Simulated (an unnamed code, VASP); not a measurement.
**AgCl: VASP beside the unnamed code**

Contents of INCAR:

```
SYSTEM = AgCl
ALGO = Normal
EDIFF = 1E-6
ENCUT = 520
GGA = PE
ISIF = 2
ISMEAR = 0
LASPH = .True.
LCHARG = .False.
LREAL = .False.
LWAVE = .False.
NBANDS = 26
NELM = 100
PREC = Accurate
SIGMA = 0.01
```

The input KPOINTS:

```
k-points
0
Gamma
  6 6 4
  0 0 0
```

Contents of POSCAR:

```
AgCl
1.0
    4.0425720405      0.0000000000      0.2010397171
    0.0000000000      4.0464260291      0.0000000000
   -0.2800493479      0.0000000000      5.7138241376
Ag Cl
2 2
Direct
    0.2503409233      0.2500000000      0.2503830942
    0.7496590767      0.7500000000      0.7496169058
    0.7499411149      0.7500000000      0.2497124012
    0.2500588851      0.2500000000      0.7502875988
```

Input for the unnamed code:

```yaml
crystal:
  lattice:
    - [4.0425720405, 0.0, 0.2010397171]
    - [0.0, 4.0464260291, 0.0]
    - [-0.2800493479, 0.0, 5.7138241376]
  atoms:
    - { symbol: Ag, position: [0.2503409233, 0.25, 0.2503830942] }
    - { symbol: Ag, position: [0.7496590767, 0.75, 0.7496169058] }
    - { symbol: Cl, position: [0.7499411149, 0.75, 0.2497124012] }
    - { symbol: Cl, position: [0.2500588851, 0.25, 0.7502875988] }
kpoints:
  mp_grid: { grid: [6, 6, 4] }
hamiltonian:
  xc: pbe
scf:
  occupations: { method: fixed }
  n_extra_bands: 5
output:
  forces: true
  stress: true
  eigenvalues: true
```

Alike in both runs: task single point; functional PBE; k mesh 6 × 6 × 4; no spin polarisation.

```csv
,VASP,unnamed code
version,VASP 6.6.1,unnamed code
potentials or method,"VASP PAW PBE potentials, release 64 (Ag, Cl)","plane waves, PAW"
plane-wave cutoff (eV),520,420
occupations,"gaussian, width 0.01 eV",fixed
valence electrons in the cell,36,52
```

|  | VASP | unnamed code | unnamed code less VASP |
| --- | --- | --- | --- |
| gap on the k mesh at the Fermi level (eV) | 0.95 | 0.95 | +0.003 |
| pressure (GPa) | -2.2 | -2.1 | +0.10 |

VASP's potentials hold 36 valence electrons a cell and the unnamed code's 52, so a difference there can come from the potentials and not from the codes.

Time and hardware:

|  | VASP | unnamed code |
| --- | --- | --- |
| wall time | not given | 3.4 s |
| run on | 1 core | 2 threads |
| processor | Intel Xeon Platinum 8488C (Sapphire Rapids) | Arm Neoverse V2 |
| launch command | `mpirun -np 1 vasp_std > vasp.out` | `dft run input.yaml --threads 2 --pin off --max-ram 2764MiB --backend cpu --events-out ev --progress --plain --runs-dir out` |

Each run was timed once on a host shared with other jobs, which can slow it. A run may also have computed things that aren't shown. The unnamed code was a development build.
